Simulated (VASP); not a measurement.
# Te2W (n.a) in VASP: single point with PBEsol

Aim: the single point of Te2W (n.a) with PBEsol.

Everything below comes from runs of VASP 6.6.1. Logs are shortened: lines on timing, memory, paths and dates and some standing lists are left out, and cuts for length are marked.

## (1) The cell of the first run

The cell holds a slab with vacuum, 3 atoms: a = 3.458 Å, b = 3.458 Å, c = 25.580 Å, α = 90.00°, β = 90.00°, γ = 120.00°.

## (2) Single point, PBEsol

Contents of INCAR:

```
SYSTEM = Te2W
ALGO     = Normal         ! electronic algorithm
DIPOL    = 0.5 0.5 0.372
EDIFF    = 1E-6           ! SCF threshold, eV
ENCUT    = 400            ! plane-wave cutoff, eV
GGA      = PS             ! functional
GGA_COMPAT= .False.      
IDIPOL   = 3            
ISIF     = 2              ! what is computed and relaxed
ISMEAR   = 0              ! smearing method
LASPH    = .True.         ! aspherical terms in the spheres
LCHARG   = .False.        ! write CHGCAR
LDIPOL   = .True.       
LREAL    = .False.        ! projectors in reciprocal space
LWAVE    = .False.        ! write WAVECAR
NBANDS   = 20             ! bands
NELM     = 120            ! most SCF steps
NELMDL   = -8           
PREC     = Accurate       ! precision mode
SIGMA    = 0.04           ! smearing width, eV
```

Contents of KPOINTS:

```
k-points
0
Gamma
  12 12 1
  0 0 0
```

Contents of POSCAR:

```
Te2W
1.0
    3.4583112490      0.0000000000      0.0000000000
   -1.7291556245      2.9949853958      0.0000000000
    0.0000000000      0.0000000000     25.5800000000
Te W
2 1
Direct
    0.6666666667      0.3333333333      0.3003362623
    0.6666666667      0.3333333333      0.4433820034
    0.3333333333      0.6666666667      0.3717353456
```

Potentials or basis: VASP PAW PBE potentials, release 64 (Te, W_sv).

On the command line:

```
> cat potpaw_PBE.64/Te/POTCAR potpaw_PBE.64/W_sv/POTCAR > POTCAR
> mpirun -np 1 vasp_std > vasp.out
```

OUTCAR:

```text
SYSTEM = Te2W
   EDIFF = 1E-6
   ENCUT = 400
   GGA = PS
   ISIF = 2
   ISMEAR = 0
   LASPH = .True.
   LREAL = .False.
   NELM = 120
   NELMDL = -8
   PREC = Accurate

 ion  position               nearest neighbor table
   1  0.667  0.333  0.300-   3 2.71   3 2.71   3 2.71   2 3.66
   2  0.667  0.333  0.443-   3 2.71   3 2.71   3 2.71   1 3.66
   3  0.333  0.667  0.372-   1 2.71   1 2.71   1 2.71   2 2.71   2 2.71   2 2.71

  LATTYP: Found a hexagonal cell.
 ALAT       =     3.4583112490
 C/A-ratio  =     7.3966737399

  Lattice vectors:

 A1 = (   3.4583112490,   0.0000000000,   0.0000000000)
 A2 = (  -1.7291556245,   2.9949853958,   0.0000000000)
 A3 = (   0.0000000000,   0.0000000000,  25.5800000000)

Analysis of symmetry for initial positions (statically):
=====================================================================
 Subroutine PRICEL returns:
 Original cell was already a primitive cell.

 Routine SETGRP: Setting up the symmetry group for a
 hexagonal supercell.

 Subroutine GETGRP returns: Found  6 space group operations
 (whereof  6 operations were pure point group operations)
 out of a pool of 24 trial point group operations.

The static configuration has the point symmetry C_3v.

Analysis of symmetry for dynamics (positions and initial velocities):
=====================================================================
 Subroutine PRICEL returns:
 Original cell was already a primitive cell.

 Routine SETGRP: Setting up the symmetry group for a
 hexagonal supercell.

 Subroutine GETGRP returns: Found  6 space group operations
 (whereof  6 operations were pure point group operations)
 out of a pool of 24 trial point group operations.

The dynamic configuration has the point symmetry C_3v.

 Subroutine INISYM returns: Found  6 space group operations
 (whereof  6 operations are pure point group operations),
 and found     1 'primitive' translations

----------------------------------------------------------------------------------------

                                     Primitive cell

  volume of cell :     264.9472

  direct lattice vectors                    reciprocal lattice vectors
     3.458311249  0.000000000  0.000000000     0.289158473  0.166945722  0.000000000
    -1.729155624  2.994985396  0.000000000     0.000000000  0.333891444  0.000000000
     0.000000000  0.000000000 25.580000000     0.000000000  0.000000000  0.039093041

  length of vectors
     3.458311249  3.458311249 25.580000000     0.333891444  0.333891444  0.039093041

  position of ions in fractional coordinates (direct lattice)
     0.666666667  0.333333333  0.300336262
     0.666666667  0.333333333  0.443382003
     0.333333333  0.666666667  0.371735346

  ion indices of the primitive-cell ions
   primitive index   ion index
                 1           1
                 2           2
                 3           3

----------------------------------------------------------------------------------------

 KPOINTS: k-points

Automatic generation of k-mesh.
 Grid dimensions read from file:
 generate k-points for:   12   12    1

 Generating k-lattice:

  Cartesian coordinates                     Fractional coordinates (reciprocal lattice)
     0.024096539  0.013912144  0.000000000     0.083333333  0.000000000  0.000000000
     0.000000000  0.027824287  0.000000000     0.000000000  0.083333333  0.000000000
     0.000000000  0.000000000  0.039093041     0.000000000  0.000000000  1.000000000

  Length of vectors
     0.027824287  0.027824287  0.039093041

  Shift w.r.t. Gamma in fractional coordinates (k-lattice)
     0.000000000  0.000000000  0.000000000

 Subroutine IBZKPT returns following result:
 ===========================================

 Found     19 irreducible k-points:

 Following reciprocal coordinates:
            Coordinates               Weight
  0.000000  0.000000  0.000000      1.000000
  0.083333  0.000000  0.000000      6.000000
  0.166667  0.000000  0.000000      6.000000
  0.250000  0.000000  0.000000      6.000000
  0.333333  0.000000  0.000000      6.000000
  0.416667  0.000000  0.000000      6.000000
[... 11 lines left out ...]
  0.333333  0.250000  0.000000     12.000000
  0.333333  0.333333  0.000000      2.000000
   k-points           NKPTS =     19   k-points in BZ     NKDIM =     19   number of bands    NBANDS=     20
   number of dos      NEDOS =    301   number of ions     NIONS =      3
   total plane-waves  NPLWV =  96768
   dimension x,y,z NGX =    24 NGY =   24 NGZ =  168
   dimension x,y,z NGXF=    48 NGYF=   48 NGZF=  336
   ions per type =               2   1
   NGX,Y,Z   is equivalent  to a cutoff of  11.54, 11.54, 10.92 a.u.
   NGXF,Y,Z  is equivalent  to a cutoff of  23.07, 23.07, 21.84 a.u.
 SYSTEM =  Te2W
   PREC   = accura    normal or accurate (medium, high low for compatibility)
   ISTART =      0    job   : 0-new  1-cont  2-samecut
   ICHARG =      2    charge: 1-file 2-atom 10-const
   ISPIN  =      1    spin polarized calculation?
   LNONCOLLINEAR =      F non collinear calculations
   LSORBIT =      F    spin-orbit coupling
   LASPH  =      T    aspherical Exc in radial PAW
   ENCUT  =  400.0 eV  29.40 Ry    5.42 a.u.   5.64  5.64 41.71*2*pi/ulx,y,z
   NELM   =    120;   NELMIN=  2; NELMDL= -8     # of ELM steps
   EDIFF  = 0.1E-05   stopping-criterion for ELM
   LREAL  =      F    real-space projection
   EDIFFG = 0.1E-04   stopping-criterion for IOM
   NSW    =      0    number of steps for IOM
   IBRION =     -1    ionic relax: 0-MD 1-quasi-New 2-CG
   NFREE  =      0    steps in history (QN), initial steepest desc. (CG)
   ISIF   =      2    stress and relaxation
   ISYM   =      2    0-nonsym 1-usesym 2-fastsym
   POTIM  = 0.5000    time-step for ionic-motion
   TEBEG  =    0.0;   TEEND  =   0.0 temperature during run
   PSTRESS=    0.0 pullay stress
   NELECT =      26.0000    total number of electrons
   NUPDOWN=      -1.0000    fix difference up-down
   EMIN   =  10.00;   EMAX   =-10.00  energy-range for DOS
   EFERMI =   0.00;   METHOD = LEGACY
   ISMEAR =     0;   SIGMA  =   0.04  broadening in eV -4-tet -1-fermi 0-gaus
   EFERMI_NEDOS =   21; number of points for ismear=-14 and -15
   IALGO  =     38    algorithm
   IMIX   =      4    mixing-type and parameters
     AMIX     =   0.40;   BMIX     =  1.00
     AMIX_MAG =   1.60;   BMIX_MAG =  1.00
  volume/ion in A,a.u.               =      88.32       595.98
  Fermi-wavevector in a.u.,A,eV,Ry     =   0.755115  1.426960  7.758015  0.570198
  Thomas-Fermi vector in A             =   1.852936
   LORBIT       =      0    0 simple, 1 ext, 2 COOP (PROOUT), +10 PAW based schemes
   GGA     = PS    functional components
   LHFCALC =     F    Hartree Fock is set to
   AEXX    =    0.0000 exact exchange contribution
   IVDW    =     0    specifies the selected vdW correction
   LEPSILON=     F    determine dielectric tensor
   LRPA    =     F    only Hartree local field effects (RPA)
 non-spin polarized calculation
 Gauss-broadening in eV      SIGMA  =   0.04
  energy-cutoff  :      400.00
  volume of cell :      264.95
 maximum number of plane-waves:      4859
 NGX is ok and might be reduce to    24
   NGX = 11   NGY = 11   NGZ = 83

 number of electron      26.0000000 magnetization

 dipolmoment           0.000000      0.000000     -0.000447 electrons x Angstroem

 Free energy of the ion-electron system (eV)
  ---------------------------------------------------
  ext. energy  EPLUGINS =         0.00000000
  ---------------------------------------------------
  free energy    TOTEN  =       -21.02695224 eV

  energy without entropy =      -21.02695224  energy(sigma->0) =      -21.02695224

 E-fermi :  -0.9651     XC(G=0):  -3.3918

 val. band max:       -1.1766301750   @ k =   0.3333   0.3333   0.0000
 cond. band min:       0.1278682747   @ k =   0.1667   0.1667   0.0000
 fundamental gap:      1.3044984496
 Fermi energy:        -0.9651435097

 k-point     1 :       0.0000    0.0000    0.0000
  band No.  band energies     occupation
      1     -74.9767      2.00000
      2     -39.2447      2.00000
      3     -39.1317      2.00000
      4     -39.1317      2.00000
      5     -14.5070      2.00000
      6     -13.3349      2.00000
[... 12 lines left out ...]
     19       3.1713      0.00000
     20       3.6670      0.00000

 k-point     2 :       0.0833    0.0000    0.0000
  band No.  band energies     occupation
      1     -74.9763      2.00000
      2     -39.2428      2.00000
      3     -39.1408      2.00000
      4     -39.1338      2.00000
      5     -14.3959      2.00000
      6     -13.2610      2.00000
[... 12 lines left out ...]
     19       3.2982      0.00000
     20       3.8022      0.00000

 k-point     3 :       0.1667    0.0000    0.0000
  band No.  band energies     occupation
      1     -74.9754      2.00000
      2     -39.2378      2.00000
      3     -39.1654      2.00000
      4     -39.1397      2.00000
      5     -14.0719      2.00000
      6     -13.0456      2.00000
[... 12 lines left out ...]
     19       3.6609      0.00000
     20       4.1430      0.00000

 k-point     4 :       0.2500    0.0000    0.0000
  band No.  band energies     occupation
      1     -74.9742      2.00000
      2     -39.2310      2.00000
      3     -39.1989      2.00000
      4     -39.1477      2.00000
      5     -13.5654      2.00000
      6     -12.7119      2.00000
[... 314 lines left out ...]
 k-point    18 :       0.3333    0.2500    0.0000
  band No.  band energies     occupation
      1     -74.9713      2.00000
      2     -39.2422      2.00000
      3     -39.2148      2.00000
      4     -39.2020      2.00000
      5     -11.8209      2.00000
      6     -11.6132      2.00000
[... 12 lines left out ...]
     19       4.5542      0.00000
     20       5.8292      0.00000

 k-point    19 :       0.3333    0.3333    0.0000
  band No.  band energies     occupation
      1     -74.9712      2.00000
      2     -39.2319      2.00000
      3     -39.2178      2.00000
      4     -39.2138      2.00000
      5     -11.6908      2.00000
      6     -11.5308      2.00000
[... 12 lines left out ...]
     19       3.9583      0.00000
     20       5.8881      0.00000

------------------------ aborting loop because EDIFF is reached ----------------------------------------

 vacuum level on the upper side and lower side of the slab       (xc-potential included)        -0.014        -0.006

  FORCE on cell =-STRESS in cart. coord.  units (eV):
  Direction    XX          YY          ZZ          XY          YZ          ZX
  --------------------------------------------------------------------------------------
  -------------------------------------------------------------------------------------
  Total        0.7947244      0.7947244     -0.0668366      0.0000000      0.0000000      0.0000000
  in kB        4.8058231      4.8058231     -0.4041712      0.0000000      0.0000000      0.0000000
  external PRESSURE =       3.0691583 kB  Pullay stress =       0.0000000 kB

 VOLUME and BASIS-vectors are now :
 -----------------------------------------------------------------------------
  energy-cutoff  :      400.00
  volume of cell :      264.95
      direct lattice vectors                 reciprocal lattice vectors
     3.458311249  0.000000000  0.000000000     0.289158473  0.166945722  0.000000000
    -1.729155624  2.994985396  0.000000000     0.000000000  0.333891444  0.000000000
     0.000000000  0.000000000 25.580000000     0.000000000  0.000000000  0.039093041

 POSITION                                       TOTAL-FORCE (eV/Angst)
 -----------------------------------------------------------------------------------
      1.72916      0.99833      7.68260        -0.000000     -0.000000     -0.025295
      1.72916      0.99833     11.34171        -0.000000      0.000000     -0.051621
     -0.00000      1.99666      9.50899         0.000000     -0.000000      0.076916
 -----------------------------------------------------------------------------------
    total drift:                                0.000000     -0.000000      0.000260

  FREE ENERGIE OF THE ION-ELECTRON SYSTEM (eV)
  ---------------------------------------------------
  free  energy   TOTEN  =       -21.0269522371 eV

  energy  without entropy=      -21.0269522371  energy(sigma->0) =      -21.02695224

 vacuum level on the upper side and lower side of the slab         3.520         3.528
```

Wall time 2 min (1 thread of Intel Xeon 6975P-C, shared host); peak memory 0.32 GiB.

What came out:

```
Free energy            : -21.0270 eV
Largest force          : 0.077 eV/Å
Band gap on the k mesh : 1.30 eV, indirect (least direct gap 1.34 eV)
```

Forces in eV/Å, atoms in the order of the input:
```
Te   0.000  0.000 -0.025
Te   0.000  0.000 -0.052
W    0.000  0.000  0.077
```

Levels at points of the mesh, in eV from the valence-band top:
| k point | band 9 | band 10 | band 11 | band 12 | band 13 | band 14 | band 15 | band 16 | band 17 | band 18 |
| --- | --- | --- | --- | --- | --- | --- | --- | --- | --- | --- |
| (0.00, 0.00, 0.00) | -1.70 | -1.70 | -0.75 | -0.75 | -0.75 | 3.39 | 3.39 | 3.67 | 3.67 | 4.02 |
| (0.50, 0.00, 0.00) | -3.69 | -2.42 | -1.96 | -1.05 | -0.30 | 2.01 | 2.16 | 3.10 | 3.49 | 4.14 |

Caveat: the PAW data sets were made with another functional, which shifts forces and pressure a little; spin-orbit coupling is left out, which moves the levels of the heavy elements.
